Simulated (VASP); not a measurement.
# P (Cmce) in VASP: further runs

P is run at these levels: PBE+D3(BJ); tasks: relaxation of cell and atoms, single point.

Program: VASP 6.6.1. These are calculated values, not measurements. Logs are shortened: lines on timing, memory, paths and dates and some standing lists are left out, and cuts for length are marked.

## (1) The cell of the first run

The structure is orthorhombic, space group Cmce (No. 64). The conventional cell has a = 3.341 Å, b = 10.146 Å, c = 4.141 Å, α = 90.00°, β = 90.00°, γ = 90.00°. P (site symmetry m) has 3 P at 2.23 to 2.25 Å within 3.0 Å.

## (2) Relaxation of cell and atoms, PBE+D3(BJ)

The input, INCAR:

```
SYSTEM = P
  PREC = Accurate
  ENCUT = 600
  EDIFF = 1E-6
  ISMEAR = 0
  SIGMA = 0.1
  LREAL = .FALSE.
  LASPH = .TRUE.
  NELM = 60
  ALGO = Normal
  ISIF = 3
  LWAVE = .FALSE.
  LCHARG = .FALSE.
  GGA = PE
  IVDW = 12
  IBRION = 2
  NSW = 100
  EDIFFG = -0.005
```

The input, KPOINTS:

```
regular mesh
0
G
  14 14 10
  0 0 0
```

The input, POSCAR:

```
P
1.0
    1.6702700791     -5.0727827396      0.0000000000
    1.6702700791      5.0727827396      0.0000000000
    0.0000000000      0.0000000000      4.1414664022
P
4
Direct
    0.1069029507      0.8930970493      0.9288511740
    0.6069029507      0.3930970493      0.5711488260
    0.8930970493      0.1069029507      0.0711488260
    0.3930970493      0.6069029507      0.4288511740
```

Potentials or basis: VASP PAW PBE potentials, release 64 (P).

On the command line:

```console
cat potpaw_PBE.64/P/POTCAR > POTCAR
mpirun -np 1 vasp_std > vasp.out
```

OUTCAR:

```text
SYSTEM = P
   PREC = Accurate
   ENCUT = 600
   EDIFF = 1E-6
   ISMEAR = 0
   LREAL = .FALSE.
   LASPH = .TRUE.
   NELM = 60
   ISIF = 3
   GGA = PE
   IVDW = 12
   IBRION = 2
   NSW = 100
   EDIFFG = -0.005
 IVDW          = 12

 ion  position               nearest neighbor table
   1  0.107  0.893  0.929-   2 2.23   2 2.23   3 2.25
   2  0.607  0.393  0.571-   1 2.23   1 2.23   4 2.25
   3  0.893  0.107  0.071-   4 2.23   4 2.23   1 2.25
   4  0.393  0.607  0.429-   3 2.23   3 2.23   2 2.25

  LATTYP: Found a base centered orthorhombic cell.
 ALAT       =     3.3405401582
 B/A-ratio  =     3.0371032823
 C/A-ratio  =     1.2397595018

  Lattice vectors:

 A1 = (   1.6702700791,  -5.0727827396,   0.0000000000)
 A2 = (   1.6702700791,   5.0727827396,   0.0000000000)
 A3 = (   0.0000000000,   0.0000000000,   4.1414664022)

Analysis of symmetry for initial positions (statically):
=====================================================================
 Subroutine PRICEL returns:
 Original cell was already a primitive cell.

 Routine SETGRP: Setting up the symmetry group for a
 base centered orthorhombic supercell.

 Subroutine GETGRP returns: Found  8 space group operations
 (whereof  4 operations were pure point group operations)
 out of a pool of  8 trial point group operations.

The static configuration has the point symmetry C_2h.
 The point group associated with its full space group is D_2h.

Analysis of symmetry for dynamics (positions and initial velocities):
=====================================================================
 Subroutine PRICEL returns:
 Original cell was already a primitive cell.

 Routine SETGRP: Setting up the symmetry group for a
 base centered orthorhombic supercell.

 Subroutine GETGRP returns: Found  8 space group operations
 (whereof  4 operations were pure point group operations)
 out of a pool of  8 trial point group operations.

The dynamic configuration has the point symmetry C_2h.
 The point group associated with its full space group is D_2h.

 Subroutine INISYM returns: Found  8 space group operations
 (whereof  4 operations are pure point group operations),
 and found     1 'primitive' translations

----------------------------------------------------------------------------------------

                                     Primitive cell

  volume of cell :      70.1806

  direct lattice vectors                    reciprocal lattice vectors
     1.670270079 -5.072782740  0.000000000     0.299352785 -0.098565230  0.000000000
     1.670270079  5.072782740  0.000000000     0.299352785  0.098565230  0.000000000
     0.000000000  0.000000000  4.141466402     0.000000000  0.000000000  0.241460368

  length of vectors
     5.340685992  5.340685992  4.141466402     0.315162172  0.315162172  0.241460368

  position of ions in fractional coordinates (direct lattice)
     0.106902951  0.893097049  0.928851174
     0.606902951  0.393097049  0.571148826
     0.893097049  0.106902951  0.071148826
     0.393097049  0.606902951  0.428851174

  ion indices of the primitive-cell ions
   primitive index   ion index
                 1           1
                 2           2
                 3           3
                 4           4

----------------------------------------------------------------------------------------

 KPOINTS: regular mesh

Automatic generation of k-mesh.
 Grid dimensions read from file:
 generate k-points for:   14   14   10

 Generating k-lattice:

  Cartesian coordinates                     Fractional coordinates (reciprocal lattice)
     0.021382342 -0.007040374  0.000000000     0.071428571  0.000000000  0.000000000
     0.021382342  0.007040374  0.000000000     0.000000000  0.071428571  0.000000000
     0.000000000  0.000000000  0.024146037     0.000000000  0.000000000  0.100000000

  Length of vectors
     0.022511584  0.022511584  0.024146037

  Shift w.r.t. Gamma in fractional coordinates (k-lattice)
     0.000000000  0.000000000  0.000000000

 Subroutine IBZKPT returns following result:
 ===========================================

 Found    342 irreducible k-points:

 Following reciprocal coordinates:
            Coordinates               Weight
  0.000000  0.000000  0.000000      1.000000
  0.071429  0.000000  0.000000      4.000000
  0.142857 -0.000000  0.000000      4.000000
  0.214286  0.000000  0.000000      4.000000
  0.285714  0.000000  0.000000      4.000000
  0.357143  0.000000  0.000000      4.000000
[... 16 lines left out ...]
  0.214286  0.142857  0.000000      4.000000
  0.285714  0.142857  0.000000      4.000000
 [... further k-points ...]
   k-points           NKPTS =    342   k-points in BZ     NKDIM =    342   number of bands    NBANDS=     14
   number of dos      NEDOS =    301   number of ions     NIONS =      4
   total plane-waves  NPLWV =  82944
   dimension x,y,z NGX =    48 NGY =   48 NGZ =   36
   dimension x,y,z NGXF=    96 NGYF=   96 NGZF=   72
   ions per type =               4
   NGX,Y,Z   is equivalent  to a cutoff of  14.94, 14.94, 14.45 a.u.
   NGXF,Y,Z  is equivalent  to a cutoff of  29.88, 29.88, 28.90 a.u.
 SYSTEM =  P
   PREC   = accura    normal or accurate (medium, high low for compatibility)
   ISTART =      0    job   : 0-new  1-cont  2-samecut
   ICHARG =      2    charge: 1-file 2-atom 10-const
   ISPIN  =      1    spin polarized calculation?
   LNONCOLLINEAR =      F non collinear calculations
   LSORBIT =      F    spin-orbit coupling
   LASPH  =      T    aspherical Exc in radial PAW
   ENCUT  =  600.0 eV  44.10 Ry    6.64 a.u.  10.67 10.67  8.27*2*pi/ulx,y,z
   NELM   =     60;   NELMIN=  2; NELMDL= -5     # of ELM steps
   EDIFF  = 0.1E-05   stopping-criterion for ELM
   LREAL  =      F    real-space projection
   EDIFFG = -.5E-02   stopping-criterion for IOM
   NSW    =    100    number of steps for IOM
   IBRION =      2    ionic relax: 0-MD 1-quasi-New 2-CG
   NFREE  =      1    steps in history (QN), initial steepest desc. (CG)
   ISIF   =      3    stress and relaxation
   ISYM   =      2    0-nonsym 1-usesym 2-fastsym
   POTIM  = 0.5000    time-step for ionic-motion
   TEBEG  =    0.0;   TEEND  =   0.0 temperature during run
   PSTRESS=    0.0 pullay stress
   NELECT =      20.0000    total number of electrons
   NUPDOWN=      -1.0000    fix difference up-down
   EMIN   =  10.00;   EMAX   =-10.00  energy-range for DOS
   EFERMI =   0.00;   METHOD = LEGACY
   ISMEAR =     0;   SIGMA  =   0.10  broadening in eV -4-tet -1-fermi 0-gaus
   EFERMI_NEDOS =   21; number of points for ismear=-14 and -15
   IALGO  =     38    algorithm
   IMIX   =      4    mixing-type and parameters
     AMIX     =   0.40;   BMIX     =  1.00
     AMIX_MAG =   1.60;   BMIX_MAG =  1.00
  volume/ion in A,a.u.               =      17.55       118.40
  Fermi-wavevector in a.u.,A,eV,Ry     =   1.077323  2.035845 15.791250  1.160624
  Thomas-Fermi vector in A             =   2.213231
   LORBIT       =      0    0 simple, 1 ext, 2 COOP (PROOUT), +10 PAW based schemes
   GGA     = PE    functional components
   LHFCALC =     F    Hartree Fock is set to
   AEXX    =    0.0000 exact exchange contribution
   IVDW    =    12    specifies the selected vdW correction
   LEPSILON=     F    determine dielectric tensor
   LRPA    =     F    only Hartree local field effects (RPA)
 conjugate gradient relaxation of ions
 non-spin polarized calculation
 Gauss-broadening in eV      SIGMA  =   0.10
  energy-cutoff  :      600.00
  volume of cell :       70.18
 maximum number of plane-waves:      2379
 NGX is ok and might be reduce to    48

--------------------------------------- Ionic step        1  -------------------------------------------

 number of electron      20.0000001 magnetization

 Free energy of the ion-electron system (eV)
  ---------------------------------------------------
  ext. energy  EPLUGINS =         0.00000000
  ---------------------------------------------------
  free energy    TOTEN  =       -21.36624913 eV

  energy without entropy =      -21.36570978  energy(sigma->0) =      -21.36597945

------------------------ aborting loop because EDIFF is reached ----------------------------------------

 Edisp (eV)   -1.60088

 E8    (eV) :    -0.6062

  FORCE on cell =-STRESS in cart. coord.  units (eV):
  Direction    XX          YY          ZZ          XY          YZ          ZX
  --------------------------------------------------------------------------------------
  -------------------------------------------------------------------------------------
  Total      -0.45336    -0.03963    -0.16061     0.00000    -0.00000     0.00000
  in kB     -10.34983    -0.90468    -3.66673     0.00000    -0.00000     0.00000
  external pressure =       -4.97 kB  Pullay stress =        0.00 kB
[... 103 lines left out ...]
  FREE ENERGIE OF THE ION-ELECTRON SYSTEM (eV)
  ---------------------------------------------------
  free  energy   TOTEN  =       -22.9683606052 eV

  energy  without entropy=      -22.9677968587  energy(sigma->0) =      -22.96807873

[... ionic steps 4 to 8 ...]

--------------------------------------- Ionic step        9  -------------------------------------------

 number of electron      20.0000000 magnetization

------------------------ aborting loop because EDIFF is reached ----------------------------------------

 Edisp (eV)   -1.58955

 E8    (eV) :    -0.6019
[... 73 lines left out ...]
  energy  without entropy=      -22.9690412543  energy(sigma->0) =      -22.96931087

--------------------------------------- Ionic step       11  -------------------------------------------

 number of electron      20.0000000 magnetization

 Free energy of the ion-electron system (eV)
  ---------------------------------------------------
  ext. energy  EPLUGINS =         0.00000000
  ---------------------------------------------------
  free energy    TOTEN  =       -21.38022756 eV

  energy without entropy =      -21.37968400  energy(sigma->0) =      -21.37995578

 E-fermi :   7.4084     XC(G=0): -10.2509

 val. band max:        7.3719250836   @ k =   0.5000   0.1429   0.0000
 cond. band min:       7.4243600279   @ k =   0.4286   0.2143   0.0000
 fundamental gap:      0.0524349443
 Fermi energy:         7.4084350062

 k-point     1 :       0.0000    0.0000    0.0000
  band No.  band energies     occupation
      1      -8.6366      2.00000
      2      -5.2975      2.00000
      3      -1.7892      2.00000
      4       0.0930      2.00000
      5       2.2799      2.00000
      6       3.1228      2.00000
      7       3.2985      2.00000
      8       4.5149      2.00000
      9       4.7293      2.00000
     10       6.0147      2.00000
     11       8.3969      0.00000
     12       8.6198      0.00000
     13       9.2917      0.00000
     14      10.8217      0.00000
[... 375 lines left out ...]
 k-point    24 :       0.2857    0.1429    0.0000
  band No.  band energies     occupation
      1      -6.4729      2.00000
      2      -4.6841      2.00000
      3      -3.1284      2.00000
      4      -2.1763      2.00000
      5       1.8151      2.00000
      6       2.2380      2.00000
      7       3.8736      2.00000
      8       4.5202      2.00000
      9       4.5706      2.00000
     10       5.4395      2.00000
     11       8.0781      0.00000
     12       8.2947      0.00000
     13       8.3198      0.00000
     14       9.0530      0.00000

 [... further k-points ...]

------------------------ aborting loop because EDIFF is reached ----------------------------------------

 Edisp (eV)   -1.58936

 E8    (eV) :    -0.6018

  FORCE on cell =-STRESS in cart. coord.  units (eV):
  Direction    XX          YY          ZZ          XY          YZ          ZX
  --------------------------------------------------------------------------------------
  -------------------------------------------------------------------------------------
  Total      -0.00347    -0.01706     0.01017     0.00000     0.00000     0.00000
  in kB      -0.07872    -0.38682     0.23059     0.00000     0.00000     0.00000
  external pressure =       -0.08 kB  Pullay stress =        0.00 kB
[... 19 lines left out ...]
  FREE ENERGIE OF THE ION-ELECTRON SYSTEM (eV)
  ---------------------------------------------------
  free  energy   TOTEN  =       -22.9695920469 eV

  energy  without entropy=      -22.9690484863  energy(sigma->0) =      -22.96932027

 reached required accuracy - stopping structural energy minimisation
```

Wall time 61 min (1 thread of Intel Xeon 8259CL, shared host); peak memory 0.52 GiB.

What came out:

- Free energy: -22.9696 eV
- Relaxed volume: 17.66 Å³/atom
- Relaxed cell: a = 5.364 Å, b = 5.364 Å, c = 4.175 Å, α = 90.00°, β = 90.00°, γ = 143.98°
- Space group after relaxing (to 0.1 Å): Cmce (No. 64)
- Energy gained by relaxing: 0.6 meV/atom
- Ionic steps: 11
- Pressure after relaxing: 0.0 GPa
- Band gap on the k mesh: zero (bands 10 and 11 overlap by 0.25 eV)
- Dispersion energy per atom: -0.397 eV

The path:
| step | energy change (eV) | largest force (eV/Å) | pressure (GPa) | volume (Å³) |
| --- | --- | --- | --- | --- |
| 1 | 0.0000 | 0.0694 | -0.50 | 70.18 |
| 2 | -0.0009 | 0.0468 | 0.52 | 69.63 |
| 3 | -0.0012 | 0.0172 | 0.16 | 69.82 |
| 4 | -0.0016 | 0.0174 | 0.13 | 69.91 |
| 5 | -0.0018 | 0.0345 | 0.09 | 70.01 |
| 6 | -0.0021 | 0.0276 | 0.05 | 70.21 |
| 7 | -0.0024 | 0.0232 | -0.04 | 70.62 |
| 8 | -0.0023 | 0.0346 | 0.07 | 70.67 |
| 9 | -0.0025 | 0.0036 | 0.00 | 70.64 |
| 10 | -0.0025 | 0.0039 | 0.00 | 70.64 |
| 11 | -0.0025 | 0.0015 | -0.01 | 70.65 |

Final structure:
```
CELL_PARAMETERS angstrom
1.65856 -5.10128 0.00000
1.65856 5.10128 0.00000
0.00000 0.00000 4.17494
ATOMIC_POSITIONS crystal
P 0.10597 0.89403 0.92728
P 0.60597 0.39403 0.57273
P 0.89403 0.10597 0.07272
P 0.39403 0.60597 0.42728
```

Levels at points of the mesh, in eV from the Fermi level:
```tsv
k point	band 8	band 9	band 10	band 11	band 12	band 13
(0.00, 0.00, 0.00)	-2.89	-2.68	-1.39	0.99	1.21	1.88
(0.50, 0.00, 0.00)	-3.25	-2.68	-2.68	0.81	0.81	1.07
(0.50, 0.50, 0.00)	-2.20	-1.82	-0.36	0.46	0.62	2.45
(0.00, 0.00, 0.50)	-3.12	-0.92	-0.92	1.47	1.47	2.24
(0.50, 0.00, 0.50)	-5.78	-2.11	-2.11	1.60	1.60	4.69
(0.50, 0.50, 0.50)	-2.46	-1.29	-1.29	1.32	1.32	2.72
```

Zero-point motion and thermal expansion aren't in these numbers.

(Continued in part 2 of 2.)

The gap in the log of VASP goes by the Fermi energy; the results here count the filled bands.